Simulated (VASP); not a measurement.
# NiPt5 (P4/mmm) in VASP: relaxation of cell and atoms with PBE

Aim: the relaxation of cell and atoms of NiPt5 with PBE.

All numbers are computed with VASP 6.6.1; they aren't measurements. Logs are shortened: lines on timing, memory, paths and dates and some standing lists are left out, and cuts for length are marked.

## (1) The cell of the first run

The structure is tetragonal, space group P4/mmm (No. 123). The conventional cell has a = 2.774 Å, b = 2.774 Å, c = 11.769 Å, α = 90.00°, β = 90.00°, γ = 90.00°. Ni (site symmetry 4/mmm) has 4 Ni at 2.77 Å and 8 Pt at 2.77 Å within 3.7 Å. Within 3.7 Å of Pt (site symmetry 4mm) lie 12 Pt at 2.77 Å. Within 3.7 Å of Pt (site symmetry 4mm) lie 8 Pt at 2.77 Å and 4 Ni at 2.77 Å. Pt (site symmetry 4/mmm) has 12 Pt at 2.77 Å within 3.7 Å.

## (2) Relaxation of cell and atoms, PBE, collinear spin, ferromagnetic start

The input, INCAR:

```
SYSTEM = NiPt5
ALGO = Fast
EDIFF = 1E-6
EDIFFG = -0.04
ENCUT = 600
GGA = PE
IBRION = 2
ISIF = 3
ISMEAR = 0
ISPIN = 2
LASPH = .True.
LCHARG = .False.
LMAXMIX = 4
LORBIT = 11
LREAL = .False.
LWAVE = .False.
MAGMOM = 2 0 0 0 0 0
NELM = 150
NSW = 90
PREC = Accurate
SIGMA = 0.1
```

The input, KPOINTS:

```
k-points
0
Gamma
  6 6 2
  0 0 0
```

The input, POSCAR:

```
NiPt5
1.0
    2.7739021700      0.0000000000      0.0000000000
    0.0000000000      2.7739021700      0.0000000000
    0.0000000000      0.0000000000     11.7686701900
Ni Pt
1 5
Direct
    0.0000000000      0.0000000000      0.0000000000
    0.0000000000      0.0000000000      0.6666666700
    0.5000000000      0.5000000000      0.8333333300
    0.5000000000      0.5000000000      0.1666666700
    0.0000000000      0.0000000000      0.3333333300
    0.5000000000      0.5000000000      0.5000000000
```

Potentials or basis: VASP PAW PBE potentials, release 64 (Ni, Pt).

On the command line:

```sh
$ cat potpaw_PBE.64/Ni/POTCAR potpaw_PBE.64/Pt/POTCAR > POTCAR
$ mpirun -np 1 vasp_std > vasp.out
```

OUTCAR:

```text
SYSTEM = NiPt5
   EDIFF = 1E-6
   EDIFFG = -0.04
   ENCUT = 600
   GGA = PE
   IBRION = 2
   ISIF = 3
   ISMEAR = 0
   ISPIN = 2
   LASPH = .True.
   LORBIT = 11
   LREAL = .False.
   NELM = 150
   NSW = 90
   PREC = Accurate

 ion  position               nearest neighbor table
   1  0.000  0.000  0.000-   3 2.77   4 2.77   3 2.77   4 2.77   3 2.77   4 2.77   3 2.77   4 2.77

   2  0.000  0.000  0.667-   3 2.77   3 2.77   3 2.77   3 2.77   6 2.77   6 2.77   6 2.77   6 2.77

   3  0.500  0.500  0.833-   2 2.77   2 2.77   2 2.77   2 2.77   1 2.77   1 2.77   1 2.77   1 2.77

   4  0.500  0.500  0.167-   5 2.77   5 2.77   5 2.77   5 2.77   1 2.77   1 2.77   1 2.77   1 2.77

   5  0.000  0.000  0.333-   4 2.77   4 2.77   4 2.77   4 2.77   6 2.77   6 2.77   6 2.77   6 2.77

   6  0.500  0.500  0.500-   2 2.77   5 2.77   2 2.77   5 2.77   2 2.77   5 2.77   2 2.77   5 2.77

  LATTYP: Found a simple tetragonal cell.
 ALAT       =     2.7739021700
 C/A-ratio  =     4.2426406804

  Lattice vectors:

 A1 = (   2.7739021700,   0.0000000000,   0.0000000000)
 A2 = (   0.0000000000,   2.7739021700,   0.0000000000)
 A3 = (   0.0000000000,   0.0000000000,  11.7686701900)

Analysis of symmetry for initial positions (statically):
=====================================================================
 Subroutine PRICEL returns:
 Original cell was already a primitive cell.

 Routine SETGRP: Setting up the symmetry group for a
 simple tetragonal supercell.

 Subroutine GETGRP returns: Found 16 space group operations
 (whereof 16 operations were pure point group operations)
 out of a pool of 16 trial point group operations.

The static configuration has the point symmetry D_4h.

Analysis of symmetry for dynamics (positions and initial velocities):
=====================================================================
 Subroutine PRICEL returns:
 Original cell was already a primitive cell.

 Routine SETGRP: Setting up the symmetry group for a
 simple tetragonal supercell.

 Subroutine GETGRP returns: Found 16 space group operations
 (whereof 16 operations were pure point group operations)
 out of a pool of 16 trial point group operations.

The dynamic configuration has the point symmetry D_4h.

Analysis of structural, dynamic, and magnetic symmetry:
=====================================================================
 Subroutine PRICEL returns:
 Original cell was already a primitive cell.

 Routine SETGRP: Setting up the symmetry group for a
 simple tetragonal supercell.

 Subroutine GETGRP returns: Found 16 space group operations
 (whereof 16 operations were pure point group operations)
 out of a pool of 16 trial point group operations.

The overall configuration has the point symmetry D_4h.

 Subroutine INISYM returns: Found 16 space group operations
 (whereof 16 operations are pure point group operations),
 and found     1 'primitive' translations

----------------------------------------------------------------------------------------

                                     Primitive cell

  volume of cell :      90.5544

  direct lattice vectors                    reciprocal lattice vectors
     2.773902170  0.000000000  0.000000000     0.360502981  0.000000000  0.000000000
     0.000000000  2.773902170  0.000000000     0.000000000  0.360502981  0.000000000
     0.000000000  0.000000000 11.768670190     0.000000000  0.000000000  0.084971368

  length of vectors
     2.773902170  2.773902170 11.768670190     0.360502981  0.360502981  0.084971368

  position of ions in fractional coordinates (direct lattice)
     0.000000000  0.000000000  0.000000000
     0.000000000  0.000000000  0.666666670
     0.500000000  0.500000000  0.833333330
     0.500000000  0.500000000  0.166666670
     0.000000000  0.000000000  0.333333330
     0.500000000  0.500000000  0.500000000

  ion indices of the primitive-cell ions
[... 36 lines left out ...]
  0.000000  0.000000  0.000000      1.000000
  0.166667  0.000000  0.000000      4.000000
  0.333333  0.000000  0.000000      4.000000
  0.500000  0.000000  0.000000      2.000000
  0.166667  0.166667  0.000000      4.000000
  0.333333  0.166667  0.000000      8.000000
[... 12 lines left out ...]
  0.500000  0.333333  0.500000      4.000000
  0.500000  0.500000  0.500000      1.000000
   k-points           NKPTS =     20   k-points in BZ     NKDIM =     20   number of bands    NBANDS=     37
   number of dos      NEDOS =    301   number of ions     NIONS =      6
   total plane-waves  NPLWV =  55296
   dimension x,y,z NGX =    24 NGY =   24 NGZ =   96
   dimension x,y,z NGXF=    48 NGYF=   48 NGZF=  192
   ions per type =               1   5
   NGX,Y,Z   is equivalent  to a cutoff of  14.38, 14.38, 13.56 a.u.
   NGXF,Y,Z  is equivalent  to a cutoff of  28.77, 28.77, 27.12 a.u.
 SYSTEM =  NiPt5
   PREC   = accura    normal or accurate (medium, high low for compatibility)
   ISTART =      0    job   : 0-new  1-cont  2-samecut
   ICHARG =      2    charge: 1-file 2-atom 10-const
   ISPIN  =      2    spin polarized calculation?
   LNONCOLLINEAR =      F non collinear calculations
   LSORBIT =      F    spin-orbit coupling
   LASPH  =      T    aspherical Exc in radial PAW
   ENCUT  =  600.0 eV  44.10 Ry    6.64 a.u.   5.54  5.54 23.50*2*pi/ulx,y,z
   NELM   =    150;   NELMIN=  2; NELMDL= -5     # of ELM steps
   EDIFF  = 0.1E-05   stopping-criterion for ELM
   LREAL  =      F    real-space projection
   EDIFFG = -.4E-01   stopping-criterion for IOM
   NSW    =     90    number of steps for IOM
   IBRION =      2    ionic relax: 0-MD 1-quasi-New 2-CG
   NFREE  =      1    steps in history (QN), initial steepest desc. (CG)
   ISIF   =      3    stress and relaxation
   ISYM   =      2    0-nonsym 1-usesym 2-fastsym
   POTIM  = 0.5000    time-step for ionic-motion
   TEBEG  =    0.0;   TEEND  =   0.0 temperature during run
   PSTRESS=    0.0 pullay stress
   NELECT =      60.0000    total number of electrons
   NUPDOWN=      -1.0000    fix difference up-down
   EMIN   =  10.00;   EMAX   =-10.00  energy-range for DOS
   EFERMI =   0.00;   METHOD = LEGACY
   ISMEAR =     0;   SIGMA  =   0.10  broadening in eV -4-tet -1-fermi 0-gaus
   EFERMI_NEDOS =   21; number of points for ismear=-14 and -15
   IALGO  =     68    algorithm
   IMIX   =      4    mixing-type and parameters
     AMIX     =   0.40;   BMIX     =  1.00
     AMIX_MAG =   1.60;   BMIX_MAG =  1.00
  volume/ion in A,a.u.               =      15.09       101.85
  Fermi-wavevector in a.u.,A,eV,Ry     =   1.427213  2.697041 27.714197  2.036936
  Thomas-Fermi vector in A             =   2.547406
   LORBIT       =     11    0 simple, 1 ext, 2 COOP (PROOUT), +10 PAW based schemes
   GGA     = PE    functional components
   LHFCALC =     F    Hartree Fock is set to
   AEXX    =    0.0000 exact exchange contribution
   IVDW    =     0    specifies the selected vdW correction
   LEPSILON=     F    determine dielectric tensor
   LRPA    =     F    only Hartree local field effects (RPA)
 conjugate gradient relaxation of ions
 spin polarized calculation
 RMM-DIIS sequential band-by-band and
 Gauss-broadening in eV      SIGMA  =   0.10
  energy-cutoff  :      600.00
  volume of cell :       90.55
 maximum number of plane-waves:      3064
 NGX is ok and might be reduce to    24

--------------------------------------- Ionic step        1  -------------------------------------------

 number of electron      59.9999988 magnetization       1.7488121

 Free energy of the ion-electron system (eV)
  ---------------------------------------------------
  ext. energy  EPLUGINS =         0.00000000
  ---------------------------------------------------
  free energy    TOTEN  =       -36.04918105 eV

  energy without entropy =      -35.99428807  energy(sigma->0) =      -36.02173456

------------------------ aborting loop because EDIFF is reached ----------------------------------------

  FORCE on cell =-STRESS in cart. coord.  units (eV):
  Direction    XX          YY          ZZ          XY          YZ          ZX
  --------------------------------------------------------------------------------------
  -------------------------------------------------------------------------------------
  Total       -0.3013882     -0.3013882     -0.7469742      0.0000000      0.0000000      0.0000000
  in kB       -5.3324544     -5.3324544    -13.2161971      0.0000000      0.0000000      0.0000000
  external PRESSURE =      -7.9603686 kB  Pullay stress =       0.0000000 kB
[... 101 lines left out ...]
  FREE ENERGIE OF THE ION-ELECTRON SYSTEM (eV)
  ---------------------------------------------------
  free  energy   TOTEN  =       -36.2877452100 eV

  energy  without entropy=      -36.2426753278  energy(sigma->0) =      -36.26521027

[... ionic steps 4 to 12 ...]

--------------------------------------- Ionic step       13  -------------------------------------------

 number of electron      59.9999996 magnetization       1.4406139

------------------------ aborting loop because EDIFF is reached ----------------------------------------
[... 75 lines left out ...]
--------------------------------------- Ionic step       15  -------------------------------------------

 number of electron      59.9999998 magnetization       1.4383002

 Free energy of the ion-electron system (eV)
  ---------------------------------------------------
  ext. energy  EPLUGINS =         0.00000000
  ---------------------------------------------------
  free energy    TOTEN  =       -36.37614119 eV

  energy without entropy =      -36.33129760  energy(sigma->0) =      -36.35371940

 E-fermi :  10.4505     XC(G=0): -13.2758

 val. band max:       10.4493901852   @ k =   0.5000   0.3333   0.0000
 cond. band min:      10.4674691678   @ k =   0.5000   0.0000   0.0000
 fundamental gap:      0.0180789825
 Fermi energy:        10.4505458878

 spin component 1

 k-point     1 :       0.0000    0.0000    0.0000
  band No.  band energies     occupation
      1       0.6939      1.00000
      2       1.9387      1.00000
      3       2.2401      1.00000
      4       3.7522      1.00000
      5       3.8309      1.00000
      6       4.2391      1.00000
[... 789 lines left out ...]
     36      17.6908      0.00000
     37      17.8361      0.00000
 Fermi energy:        10.4505458878

 spin component 2

 k-point     1 :       0.0000    0.0000    0.0000
  band No.  band energies     occupation
      1       0.7085      1.00000
      2       1.9562      1.00000
      3       2.2565      1.00000
      4       3.7846      1.00000
      5       3.8703      1.00000
      6       4.3086      1.00000
[... 822 lines left out ...]
  FREE ENERGIE OF THE ION-ELECTRON SYSTEM (eV)
  ---------------------------------------------------
  free  energy   TOTEN  =       -36.3761411911 eV

  energy  without entropy=      -36.3312976009  energy(sigma->0) =      -36.35371940

 reached required accuracy - stopping structural energy minimisation

 total charge

# of ion       s       p       d       tot
------------------------------------------
    1        0.436   0.462   8.296   9.193
    2        0.623   0.572   8.026   9.220
    3        0.654   0.590   8.022   9.267
    4        0.654   0.590   8.022   9.267
    5        0.623   0.572   8.026   9.220
    6        0.623   0.578   8.021   9.222
--------------------------------------------------
tot          3.612   3.363  48.414  55.389

 magnetization (x)

# of ion       s       p       d       tot
------------------------------------------
    1        0.000  -0.005   0.705   0.700
    2       -0.003  -0.003   0.093   0.087
    3       -0.005  -0.010   0.263   0.248
    4       -0.005  -0.010   0.263   0.248
    5       -0.003  -0.003   0.093   0.087
    6       -0.001  -0.001   0.074   0.072
--------------------------------------------------
tot         -0.017  -0.033   1.492   1.442
```

Wall time 22 min (1 thread of Intel Xeon 8259CL, shared host); peak memory 0.36 GiB.

What came out:

- Free energy: -36.3761 eV
- Relaxed volume: 14.83 Å³/atom
- Relaxed cell: a = 2.775 Å, b = 2.775 Å, c = 11.559 Å, α = 90.00°, β = 90.00°, γ = 90.00°
- Space group after relaxing (to 0.1 Å): P4/mmm (No. 123)
- Energy gained by relaxing: 54.5 meV/atom
- Ionic steps: 15
- Pressure after relaxing: -0.1 GPa
- Largest force after relaxing: 0.016 eV/Å
- Net moment: 1.44 μB per cell
- Site moments: Ni +0.70; Pt +0.09, +0.25, +0.07 (each value once) μB
- Valence electrons inside the program's atomic spheres: Ni 9.19; Pt 9.22, 9.27 (each value once)

Forces on the atoms (eV/Å):
```
Ni   0.000  0.000  0.000
Pt   0.000  0.000  0.016
Pt   0.000  0.000 -0.012
Pt   0.000  0.000  0.012
Pt   0.000  0.000 -0.016
Pt   0.000  0.000  0.000
```

The path:
```csv
step,energy change (eV),largest force (eV/Å),pressure (GPa),volume (Å³)
1,0.0000,1.4453,-0.80,90.55
2,-0.1649,0.8597,0.31,89.57
3,-0.2386,0.9645,2.94,88.29
4,-0.2697,0.5081,-4.56,90.87
5,-0.2819,0.6542,-2.09,89.95
6,-0.3232,0.1846,0.75,88.68
7,-0.3236,0.1305,1.12,88.53
8,-0.3235,0.1094,-1.28,89.44
9,-0.3264,0.0679,-0.20,88.97
10,-0.3264,0.0691,-0.25,88.96
11,-0.3257,0.0992,0.48,88.75
12,-0.3264,0.0708,0.06,88.94
13,-0.3264,0.0690,0.10,88.95
14,-0.3267,0.0451,-0.03,88.97
15,-0.3270,0.0156,-0.05,88.98
```

Final structure:
```
CELL_PARAMETERS angstrom
2.77457 0.00000 0.00000
0.00000 2.77457 0.00000
0.00000 0.00000 11.55905
ATOMIC_POSITIONS crystal
Ni 0.00000 0.00000 0.00000
Pt 0.00000 0.00000 0.67450
Pt 0.50000 0.50000 0.85043
Pt 0.50000 0.50000 0.14957
Pt 0.00000 0.00000 0.32550
Pt 0.50000 0.50000 0.50000
```

Levels at points of the mesh, in eV from the Fermi level:
Spin up:
```csv
k point,band 29,band 30,band 31,band 32,band 33,band 34
"(0.00, 0.00, 0.00)",-1.05,-1.05,-0.54,-0.42,-0.05,0.23
"(0.50, 0.00, 0.00)",-0.34,-0.33,0.02,1.13,1.26,1.29
"(0.50, 0.50, 0.00)",0.63,0.63,1.82,1.82,5.57,5.57
"(0.00, 0.00, 0.50)",-0.35,-0.35,-0.27,-0.09,-0.02,-0.02
"(0.50, 0.00, 0.50)",-0.28,-0.17,-0.08,-0.06,1.04,1.77
"(0.50, 0.50, 0.50)",0.63,0.63,3.39,3.39,3.41,3.41
```
Spin down:
```
           k point  band 25  band 26  band 27  band 28  band 29  band 30  band 31  band 32  band 33  band 34
(0.00, 0.00, 0.00)    -0.98    -0.91    -0.91    -0.78    -0.62    -0.62    -0.31    -0.23     0.14     0.52
(0.50, 0.00, 0.00)    -1.30    -1.22    -0.27    -0.24     0.03     0.15     0.34     1.26     1.30     1.36
(0.50, 0.50, 0.00)     0.51     0.67     0.67     0.68     0.69     0.70     1.82     1.82     5.69     5.69
(0.00, 0.00, 0.50)    -1.21    -0.89    -0.68    -0.61    -0.02     0.07     0.07     0.07     0.17     0.17
(0.50, 0.00, 0.50)    -0.67    -0.64    -0.30    -0.28    -0.17     0.16     0.18     0.27     1.17     1.89
(0.50, 0.50, 0.50)    -0.13     0.67     0.67     0.68     0.69     0.70     3.45     3.45     3.53     3.53
```

Caveat: the k points lie up to 0.38 Å⁻¹ apart in the final cell; spin-orbit coupling is left out, which moves the levels of the heavy elements.
